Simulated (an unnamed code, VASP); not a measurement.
## Ga2HCl3: VASP beside the unnamed code

File INCAR:

```
SYSTEM = Ga2HCl3
PREC = Accurate
ENCUT = 520
EDIFF = 1E-8
ISMEAR = -1
SIGMA = 0.02
LREAL = Auto
LASPH = .TRUE.
NELM = 100
ALGO = Normal
ISIF = 2
LWAVE = .FALSE.
LCHARG = .FALSE.
GGA = PE
LEFG = .TRUE.
NBANDS = 114
```

KPOINTS

```
regular mesh
0
G
  5 4 2
  0 0 0
```

Contents of POSCAR:

```
Ga2HCl3
1.0
    5.7300000000      0.0000000000      0.0000000000
    0.0000000000      6.7870000000      0.0000000000
   -3.7354546645      0.0000000000     14.3702419223
Ga H Cl
8 4 12
Direct
    0.9346000000      0.7677900000      0.9183300000
    0.0654000000      0.2677900000      0.5816700000
    0.0654000000      0.2322100000      0.0816700000
    0.9346000000      0.7322100000      0.4183300000
    0.6512100000      0.7313600000      0.6441100000
    0.3487900000      0.2313600000      0.8558900000
    0.3487900000      0.2686400000      0.3558900000
    0.6512100000      0.7686400000      0.1441100000
    0.8790000000      0.7970000000      0.9990000000
    0.1210000000      0.2970000000      0.5010000000
    0.1210000000      0.2030000000      0.0010000000
    0.8790000000      0.7030000000      0.4990000000
    0.8053600000      0.4947200000      0.8424400000
    0.1946400000      0.9947200000      0.6575600000
    0.1946400000      0.5052800000      0.1575600000
    0.8053600000      0.0052800000      0.3424400000
    0.3276100000      0.7671100000      0.9308900000
    0.6723900000      0.2671100000      0.5691100000
    0.6723900000      0.2328900000      0.0691100000
    0.3276100000      0.7328900000      0.4308900000
    0.7925500000      0.0021700000      0.8147700000
    0.2074500000      0.5021700000      0.6852300000
    0.2074500000      0.9978300000      0.1852300000
    0.7925500000      0.4978300000      0.3147700000
```

Input for the unnamed code:

```yaml
crystal:
  lattice:
    - [5.73, 0.0, 0.0]
    - [0.0, 6.787, 0.0]
    - [-3.7354546645, 0.0, 14.3702419223]
  atoms:
    - { symbol: Ga, position: [0.9346, 0.76779, 0.91833] }
    - { symbol: Ga, position: [0.0654, 0.26779, 0.58167] }
    - { symbol: Ga, position: [0.0654, 0.23221, 0.08167] }
    - { symbol: Ga, position: [0.9346, 0.73221, 0.41833] }
    - { symbol: Ga, position: [0.65121, 0.73136, 0.64411] }
    - { symbol: Ga, position: [0.34879, 0.23136, 0.85589] }
    - { symbol: Ga, position: [0.34879, 0.26864, 0.35589] }
    - { symbol: Ga, position: [0.65121, 0.76864, 0.14411] }
    - { symbol: H, position: [0.879, 0.797, 0.999] }
    - { symbol: H, position: [0.121, 0.297, 0.501] }
    - { symbol: H, position: [0.121, 0.203, 0.001] }
    - { symbol: H, position: [0.879, 0.703, 0.499] }
    - { symbol: Cl, position: [0.80536, 0.49472, 0.84244] }
    - { symbol: Cl, position: [0.19464, 0.99472, 0.65756] }
    - { symbol: Cl, position: [0.19464, 0.50528, 0.15756] }
    - { symbol: Cl, position: [0.80536, 0.00528, 0.34244] }
    - { symbol: Cl, position: [0.32761, 0.76711, 0.93089] }
    - { symbol: Cl, position: [0.67239, 0.26711, 0.56911] }
    - { symbol: Cl, position: [0.67239, 0.23289, 0.06911] }
    - { symbol: Cl, position: [0.32761, 0.73289, 0.43089] }
    - { symbol: Cl, position: [0.79255, 0.00217, 0.81477] }
    - { symbol: Cl, position: [0.20745, 0.50217, 0.68523] }
    - { symbol: Cl, position: [0.20745, 0.99783, 0.18523] }
    - { symbol: Cl, position: [0.79255, 0.49783, 0.31477] }
kpoints:
  mp_grid: { grid: [5, 4, 2] }
scf:
  occupations: { method: fermi_dirac, width: 0.02 }
hamiltonian:
  xc: pbe
  pseudopotentials: { kind: paw }
output:
  forces: true
  stress: true
  populations: true
  efg:
    quadrupole_moments_barn: { Ga: 0.107, H: 0.00285783, Cl: -0.08112 }
    contact_densities: true
  write_density: true
  write_potential: true
  elf: true
  volumetric_format: npy
```

Alike in both runs: task electric field gradients; functional PBE; k mesh 5 × 4 × 2; occupations fermi-dirac, width 0.02 eV; no spin polarisation.

```csv
,VASP,unnamed code
version,VASP 6.6.1,unnamed code
potentials or method,"VASP PAW PBE potentials, release 64 (Ga_d, H, Cl)","plane-wave PAW, scalar-relativistic"
plane-wave cutoff (eV),520,420
valence electrons in the cell,192,192
```

VASP gave:

```
gap on the k mesh at the Fermi level (eV)                     : 4.01
pressure (GPa)                                                : 4.3
traceless stress, the component that is largest in VASP (GPa) : -2.95
rms of the force components (eV/Å)                            : 1.563
size of Vzz on the site where it differs most (V/Å²)          : 137.6
```

Q: What did the unnamed code give for the same quantities?

A: gap on the k mesh at the Fermi level (eV): 4.00; pressure (GPa): 4.5; traceless stress, the component that is largest in VASP (GPa): -3.03; rms of the force components (eV/Å): 1.611; size of Vzz on the site where it differs most (V/Å²): 142.1.

Atom by atom the forces differ by 0.048 eV/Å (rms over components).

How long it took:

|  | VASP | unnamed code |
| --- | --- | --- |
| wall time | not given | 75 s |
| run on | 1 core | 1 thread |
| processor | Intel Xeon Platinum 8259CL (Skylake/Cascade Lake) | Intel Xeon 6975P-C (Granite Rapids) |
| launch command | `mpirun -np 1 vasp_std > vasp.out` | `dft run input.yaml --threads 1 --pin off --max-ram 3072MiB --backend cpu --events-out ev --progress --plain --runs-dir out` |

Each run was timed once on a shared host, so it is rough. A time includes anything else that the run computed. The unnamed code was a development build. These times show the scale of the cost.
